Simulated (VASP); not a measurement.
# Pt2Cl in VASP: a series of runs, part 2 of 2

VASP 6.6.1. Earlier steps stand in the parts before.

## 4. Single point, PBE

This run uses another cell than the first one, of 17.46 Å³/atom.

Contents of INCAR:

```
ALGO = Normal
EDIFF = 1E-6
ENCUT = 500
GGA = PE
GGA_COMPAT = False
ISIF = 2
ISMEAR = 0
LASPH = True
LCHARG = True
LELF = True
LREAL = False
LVHAR = True
LWAVE = False
NBANDS = 20
NELM = 120
PREC = Accurate
SIGMA = 0.2
```

Contents of KPOINTS:

```
k-points
0
Gamma
  6 6 6
```

Contents of POSCAR:

```
Pt2Cl
1.0
    1.5922021696      0.9192583512      5.9636907086
   -1.5922021696      0.9192583512      5.9636907086
    0.0000000000     -1.8385167024      5.9636907086
Pt Cl
2 1
Direct
    0.7810305777      0.7810305777      0.7810305777
    0.2189694223      0.2189694223      0.2189694223
    0.0000000000      0.0000000000      0.0000000000
```

Potentials or basis: VASP PAW PBE potentials, release 64 (Pt, Cl).

Command:

```bash
$ cat potpaw_PBE.64/Pt/POTCAR potpaw_PBE.64/Cl/POTCAR > POTCAR
$ mpirun -np 1 vasp_std > vasp.out
```

OUTCAR:

```text
EDIFF = 1E-6
   ENCUT = 500
   GGA = PE
   ISIF = 2
   ISMEAR = 0
   LASPH = True
   LREAL = False
   NELM = 120
   PREC = Accurate

 ion  position               nearest neighbor table
   1  0.781  0.781  0.781-   2 2.62   2 2.62   2 2.62   3 2.75   3 2.75   3 2.75
   2  0.219  0.219  0.219-   1 2.62   1 2.62   1 2.62   3 2.75   3 2.75   3 2.75
   3  0.000  0.000  0.000-   1 2.75   2 2.75   1 2.75   1 2.75   2 2.75   2 2.75

  LATTYP: Found a trigonal (rhomboedric) cell.
 ALAT       =     6.2406530534
 COS(alpha) =     0.8698133833

  Lattice vectors:

 A1 = (   1.5922021696,   0.9192583512,   5.9636907086)
 A2 = (  -1.5922021696,   0.9192583512,   5.9636907086)
 A3 = (   0.0000000000,  -1.8385167024,   5.9636907086)

Analysis of symmetry for initial positions (statically):
=====================================================================
 Subroutine PRICEL returns:
 Original cell was already a primitive cell.

 Routine SETGRP: Setting up the symmetry group for a
 trigonal (rhombohedral) supercell.

 Subroutine GETGRP returns: Found 12 space group operations
 (whereof 12 operations were pure point group operations)
 out of a pool of 12 trial point group operations.

The static configuration has the point symmetry D_3d.

Analysis of symmetry for dynamics (positions and initial velocities):
=====================================================================
 Subroutine PRICEL returns:
 Original cell was already a primitive cell.

 Routine SETGRP: Setting up the symmetry group for a
 trigonal (rhombohedral) supercell.

 Subroutine GETGRP returns: Found 12 space group operations
 (whereof 12 operations were pure point group operations)
 out of a pool of 12 trial point group operations.

The dynamic configuration has the point symmetry D_3d.

 Subroutine INISYM returns: Found 12 space group operations
 (whereof 12 operations are pure point group operations),
 and found     1 'primitive' translations

----------------------------------------------------------------------------------------

                                     Primitive cell

  volume of cell :      52.3724

  direct lattice vectors                    reciprocal lattice vectors
     1.592202170  0.919258351  5.963690709     0.314030473  0.181305578  0.055893800
    -1.592202170  0.919258351  5.963690709    -0.314030473  0.181305578  0.055893800
     0.000000000 -1.838516702  5.963690709     0.000000000 -0.362611156  0.055893800

  length of vectors
     6.240653053  6.240653053  6.240653053     0.366893673  0.366893673  0.366893673

  position of ions in fractional coordinates (direct lattice)
     0.781030578  0.781030578  0.781030578
     0.218969422  0.218969422  0.218969422
     0.000000000  0.000000000  0.000000000

  ion indices of the primitive-cell ions
   primitive index   ion index
                 1           1
                 2           2
                 3           3

----------------------------------------------------------------------------------------

 KPOINTS: k-points

Automatic generation of k-mesh.
 Grid dimensions read from file:
 generate k-points for:    6    6    6

 Generating k-lattice:

  Cartesian coordinates                     Fractional coordinates (reciprocal lattice)
     0.052338412  0.030217596  0.009315633     0.166666667  0.000000000  0.000000000
    -0.052338412  0.030217596  0.009315633     0.000000000  0.166666667  0.000000000
     0.000000000 -0.060435193  0.009315633     0.000000000  0.000000000  0.166666667

  Length of vectors
     0.061148945  0.061148945  0.061148945

  Shift w.r.t. Gamma in fractional coordinates (k-lattice)
     0.000000000  0.000000000  0.000000000

 Subroutine IBZKPT returns following result:
 ===========================================

 Found     32 irreducible k-points:

 Following reciprocal coordinates:
            Coordinates               Weight
  0.000000  0.000000  0.000000      1.000000
  0.166667 -0.000000 -0.000000      6.000000
  0.333333 -0.000000  0.000000      6.000000
  0.500000 -0.000000  0.000000      3.000000
  0.166667  0.166667 -0.000000      6.000000
  0.333333  0.166667  0.000000     12.000000
[... 16 lines left out ...]
  0.500000  0.500000  0.166667      6.000000
 -0.333333  0.500000  0.166667     12.000000
 [... further k-points ...]
   k-points           NKPTS =     32   k-points in BZ     NKDIM =     32   number of bands    NBANDS=     20
   number of dos      NEDOS =    301   number of ions     NIONS =      3
   total plane-waves  NPLWV = 110592
   dimension x,y,z NGX =    48 NGY =   48 NGZ =   48
   dimension x,y,z NGXF=    96 NGYF=   96 NGZF=   96
   ions per type =               2   1
   NGX,Y,Z   is equivalent  to a cutoff of  12.79, 12.79, 12.79 a.u.
   NGXF,Y,Z  is equivalent  to a cutoff of  25.57, 25.57, 25.57 a.u.
 SYSTEM =  unknown system
   PREC   = accura    normal or accurate (medium, high low for compatibility)
   ISTART =      0    job   : 0-new  1-cont  2-samecut
   ICHARG =      2    charge: 1-file 2-atom 10-const
   ISPIN  =      1    spin polarized calculation?
   LNONCOLLINEAR =      F non collinear calculations
   LSORBIT =      F    spin-orbit coupling
   LASPH  =      T    aspherical Exc in radial PAW
   ENCUT  =  500.0 eV  36.75 Ry    6.06 a.u.  11.38 11.38 11.38*2*pi/ulx,y,z
   NELM   =    120;   NELMIN=  2; NELMDL= -5     # of ELM steps
   EDIFF  = 0.1E-05   stopping-criterion for ELM
   LREAL  =      F    real-space projection
   EDIFFG = 0.1E-04   stopping-criterion for IOM
   NSW    =      0    number of steps for IOM
   IBRION =     -1    ionic relax: 0-MD 1-quasi-New 2-CG
   NFREE  =      0    steps in history (QN), initial steepest desc. (CG)
   ISIF   =      2    stress and relaxation
   ISYM   =      2    0-nonsym 1-usesym 2-fastsym
   POTIM  = 0.5000    time-step for ionic-motion
   TEBEG  =    0.0;   TEEND  =   0.0 temperature during run
   PSTRESS=    0.0 pullay stress
   NELECT =      27.0000    total number of electrons
   NUPDOWN=      -1.0000    fix difference up-down
   EMIN   =  10.00;   EMAX   =-10.00  energy-range for DOS
   EFERMI =   0.00;   METHOD = LEGACY
   ISMEAR =     0;   SIGMA  =   0.20  broadening in eV -4-tet -1-fermi 0-gaus
   EFERMI_NEDOS =   21; number of points for ismear=-14 and -15
   IALGO  =     38    algorithm
   IMIX   =      4    mixing-type and parameters
     AMIX     =   0.40;   BMIX     =  1.00
     AMIX_MAG =   1.60;   BMIX_MAG =  1.00
  volume/ion in A,a.u.               =      17.46       117.81
  Fermi-wavevector in a.u.,A,eV,Ry     =   1.312690  2.480624 23.444932  1.723154
  Thomas-Fermi vector in A             =   2.443064
   LORBIT       =      0    0 simple, 1 ext, 2 COOP (PROOUT), +10 PAW based schemes
   GGA     = PE    functional components
   LHFCALC =     F    Hartree Fock is set to
   AEXX    =    0.0000 exact exchange contribution
   IVDW    =     0    specifies the selected vdW correction
   LEPSILON=     F    determine dielectric tensor
   LRPA    =     F    only Hartree local field effects (RPA)
 non-spin polarized calculation
 Gauss-broadening in eV      SIGMA  =   0.20
  energy-cutoff  :      500.00
  volume of cell :       52.37
 maximum number of plane-waves:      1340
 NGX is ok and might be reduce to    48

 number of electron      27.0000000 magnetization

 Free energy of the ion-electron system (eV)
  ---------------------------------------------------
  ext. energy  EPLUGINS =         0.00000000
  ---------------------------------------------------
  free energy    TOTEN  =       -12.54343139 eV

  energy without entropy =      -12.43967872  energy(sigma->0) =      -12.49155506

 E-fermi :   7.8154     XC(G=0): -11.8526

 val. band max:        7.7606541360   @ k =  -0.1667   0.1667   0.0000
 cond. band min:       7.8172509415   @ k =   0.3333   0.1667   0.1667
 fundamental gap:      0.0565968055
 Fermi energy:         7.8154409906

 k-point     1 :       0.0000    0.0000    0.0000
  band No.  band energies     occupation
      1      -9.1501      2.00000
      2       0.7654      2.00000
      3       1.1949      2.00000
      4       3.4701      2.00000
      5       4.0790      2.00000
      6       4.0790      2.00000
[... 12 lines left out ...]
     19      18.6235      0.00000
[... 513 lines left out ...]
      4       2.6130      2.00000
      5       3.4741      2.00000
      6       3.8508      2.00000
[... 12 lines left out ...]
     19      15.9232      0.00000
     20      17.0885      0.00000

 [... further k-points ...]

------------------------ aborting loop because EDIFF is reached ----------------------------------------

  FORCE on cell =-STRESS in cart. coord.  units (eV):
  Direction    XX          YY          ZZ          XY          YZ          ZX
  --------------------------------------------------------------------------------------
  -------------------------------------------------------------------------------------
  Total       -0.0322013     -0.0322013      0.0633387      0.0000000      0.0000000      0.0000000
  in kB       -0.9851049     -0.9851049      1.9376586      0.0000000      0.0000000      0.0000000
  external PRESSURE =      -0.0108504 kB  Pullay stress =       0.0000000 kB

 VOLUME and BASIS-vectors are now :
 -----------------------------------------------------------------------------
  energy-cutoff  :      500.00
  volume of cell :       52.37
      direct lattice vectors                 reciprocal lattice vectors
     1.592202170  0.919258351  5.963690709     0.314030473  0.181305578  0.055893800
    -1.592202170  0.919258351  5.963690709    -0.314030473  0.181305578  0.055893800
     0.000000000 -1.838516702  5.963690709     0.000000000 -0.362611156  0.055893800

 POSITION                                       TOTAL-FORCE (eV/Angst)
 -----------------------------------------------------------------------------------
      0.00000      0.00000     13.97347         0.000000     -0.000000     -0.004261
      0.00000      0.00000      3.91760         0.000000      0.000000      0.004261
      0.00000      0.00000      0.00000         0.000000     -0.000000     -0.000000
 -----------------------------------------------------------------------------------
    total drift:                               -0.000000     -0.000000      0.000000

  FREE ENERGIE OF THE ION-ELECTRON SYSTEM (eV)
  ---------------------------------------------------
  free  energy   TOTEN  =       -12.5434313895 eV

  energy  without entropy=      -12.4396787220  energy(sigma->0) =      -12.49155506
```

Wall time 76 s (1 thread of Intel Xeon 8481C, shared host); peak memory 0.32 GiB.

Results:

| Item | Value |
| --- | --- |
| Free energy | -12.5434 eV |
| Pressure | 0.0 GPa |
| Largest force | 0.004 eV/Å |
| Band gap on the k mesh | zero (an odd number of electrons rules out a gap without spin polarisation) |

Forces in eV/Å, atoms in the order of the input:
```
Pt   0.000  0.000 -0.004
Pt   0.000  0.000  0.004
Cl   0.000  0.000  0.000
```

Stress tensor (GPa, compression positive):
```
-0.10  0.00  0.00
 0.00 -0.10  0.00
 0.00  0.00  0.19
```

Caveat: the k points lie up to 0.38 Å⁻¹ apart, too coarse for converged energies and pressures of a metal; spin-orbit coupling is left out, which moves the levels of the heavy elements.

## 5. The runs side by side

```tsv
task	cell	smearing	gap on the mesh (eV)	pressure (GPa)	largest force (eV/Å)
single point	a = 7.327 Å, angles 22.3°, 3 atoms, atomic positions A	gaussian 0.1 eV	none	-0.3	0.02
relaxation of cell and atoms	relaxed from a = 7.401 Å, angles 22.1°, 3 atoms, atomic positions B	gaussian 0.1 eV	none	-0.1	0.02
single point	a = 6.241 Å, angles 29.6°, 3 atoms, atomic positions C	gaussian 0.2 eV	none	0.0	-
```

Alike in all rows: level PBE; potentials or basis VASP PAW PBE potentials, release 64 (Pt, Cl); no spin polarisation; k mesh 6 × 6 × 6; cutoff (eV) 500.

Caveats: all runs use coarse meshes; spin-orbit coupling is left out, which moves the levels of the heavy elements.

Total energies depend on the potentials used, so only differences within one code and one set of settings carry meaning.

The gap in the log of VASP goes by the Fermi energy; the results here count the filled bands.